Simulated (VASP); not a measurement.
Here is a VASP 6.6.1 calculation.

INCAR

```
SYSTEM = Be16H
ALGO = Normal
EDIFF = 1E-6
ENCUT = 520
GGA = PE
ISIF = 2
ISMEAR = -1
LASPH = .TRUE.
LCHARG = .FALSE.
LREAL = Auto
LWAVE = .FALSE.
NBANDS = 30
NELM = 100
PREC = Accurate
SIGMA = 0.1
```

File KPOINTS:

```
k-points
0
G
  4 4 3
  0 0 0
```

The input POSCAR:

```
Be16H
1.0
   -2.2900000000     -3.9663960000      0.0000000000
    3.4350000000     -1.9831980000      0.0000000000
    0.0000000000      0.0000000000      7.1768600000
Be H
16 1
Direct
    0.7188678075      0.5482990623     -0.0330924666
    0.4833514794      0.3389155423      0.2088517820
    0.7253888125      0.5828065154      0.5023227428
    0.4799890901      0.3428165987      0.7411458493
    0.4597251065      0.0024950492     -0.0319777730
    0.2090819975      0.8750502982      0.2418049119
    0.4300360212      0.0141724858      0.4902979855
    0.2248209422      0.8191673822      0.7366174065
    0.2047943859      0.5380725309     -0.0134041907
   -0.0546767736      0.3344949602      0.2543312814
    0.1894454249      0.4808821028      0.5023645438
    0.0051328844      0.3263622432      0.7508576174
   -0.0142677310     -0.0032818352     -0.0072594422
    0.7455659001      0.8325897849      0.2222420390
   -0.0599267520      0.0342846399      0.5171063669
    0.7275732908      0.8576835039      0.7598030336
    0.4670817929      0.6848376436      0.3328335790
```

Potentials or basis: VASP PAW PBE potentials, release 64 (Be, H).

Launch:

```bash
$ cat potpaw_PBE.64/Be/POTCAR potpaw_PBE.64/H/POTCAR > POTCAR
$ mpirun -np 1 vasp_std > vasp.out
```

Problem. Predict the pressure.

Solution. 3.8 GPa.

Problem. Predict the largest force.

Solution. 2.047 eV/Å.

Problem. Predict the band gap on the k mesh.

Solution. Zero (an odd number of electrons rules out a gap without spin polarisation).

Stress tensor (GPa, compression positive):
```
 2.29 -2.92 -0.93
-2.92  3.05 -0.04
-0.93 -0.04  6.12
```

Caveat: the k points lie up to 0.40 Å⁻¹ apart, too coarse for converged energies and pressures of a metal; the atoms stand as in a frame of molecular dynamics.

Run time: the PBE single point behind this (17 atoms in its input) took 96 s on one MPI rank of Intel Xeon 8481C. The host was shared, so the time is rough.
